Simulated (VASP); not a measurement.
Fe:

```
CELL_PARAMETERS angstrom
2.33426 0.00000 0.00000
0.00000 2.33426 0.00000
0.00000 0.00000 2.33426
ATOMIC_POSITIONS crystal
Fe 0.00000 0.00000 0.00000
```

- Program: VASP 6.6.1
- Task: relaxation of cell and atoms
- Functional: RPBE
- Potentials or basis: VASP PAW PBE potentials, release 64 (Fe_sv)
- Cutoff: 600 eV
- k mesh: 13 × 13 × 13
- Occupations: fermi-dirac, width 0.1 eV
- Spin: no spin polarisation

At the start: pressure -13.2 GPa; volume 12.72 Å³/atom.

Problem. How do energy, volume and symmetry change on relaxing?

Solution. Over 4 steps the energy falls by 40.2 meV/atom and the volume is 11.80 Å³/atom (-7.2 %); space group Pm-3m (No. 221, to 0.05 Å).

Step by step:
| step | energy change (eV) | largest force (eV/Å) | pressure (GPa) | volume (Å³) |
| --- | --- | --- | --- | --- |
| 1 | 0.0000 | 0.0000 | -13.17 | 12.72 |
| 2 | 0.0138 | 0.0000 | 20.28 | 10.89 |
| 3 | -0.0401 | 0.0000 | -0.28 | 11.82 |
| 4 | -0.0402 | 0.0000 | 0.06 | 11.80 |

Final structure:
```yaml
crystal:
  lattice:
    - [2.27687, 0.00000, 0.00000]
    - [0.00000, 2.27687, 0.00000]
    - [0.00000, 0.00000, 2.27687]
  atoms:
    - { symbol: Fe, position: [0.00000, 0.00000, 0.00000] }
```

Caveat: the PAW data sets were made with another functional, which shifts forces and pressure a little; the run has no spin polarisation.

Cost: the RPBE cell relaxation behind this took 30 s of wall time on one MPI rank of Intel Xeon Platinum 8375C (Ice Lake). Command: `mpirun -np 1 vasp_std > vasp.out`. The host was shared with other jobs, which can slow a run.
